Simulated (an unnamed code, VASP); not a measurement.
One calculation of GaP, two programs

```xyz
2
Lattice="0.0000 2.7200 2.7200 2.7200 0.0000 2.7200 2.7200 2.7200 0.0000" Properties=species:S:1:pos:R:3 pbc="T T T"
Ga    0.0000    0.0000    0.0000
P     1.3600    1.3600    1.3600
```

Alike in both runs: task single point; functional LDA; k mesh 6 × 6 × 6; occupations gaussian, width 0.1 eV; no spin polarisation.

|  | VASP | unnamed code |
| --- | --- | --- |
| version | VASP 6.6.1 | unnamed code |
| potentials or method | VASP PAW LDA potentials, release 64 (Ga_d, P), cutoff 500 eV | scalar-relativistic, plane waves, PAW |
| valence electrons in the cell | 18 | 18 |

```csv
,VASP,unnamed code,unnamed code less VASP
gap on the k mesh at the Fermi level (eV),1.48,1.48,+0.001
least direct gap on the mesh (eV),1.68,1.65,-0.029
pressure (GPa),-2.2,-2.3,-0.06
```

LDA's correlation is that of Perdew and Zunger in VASP and of Perdew and Wang (1992) in the unnamed code.

How long it took:

|  | VASP | unnamed code |
| --- | --- | --- |
| wall time | not given | 0.64 s |
| run on | 1 core | 4 threads |
| processor | AMD EPYC 9R45 (Zen 5) | Intel Xeon Platinum 8259CL (Skylake/Cascade Lake) |
| launch command | `mpirun -np 1 vasp_std > vasp.out` | `dft run input.yaml --threads 4 --pin off --max-ram 10240MiB --backend cpu --events-out ev --progress --plain --runs-dir out` |

Each time is that of a single run on a host shared with other jobs, which can slow it. A run may also have computed things that aren't shown. The unnamed code was a development build.
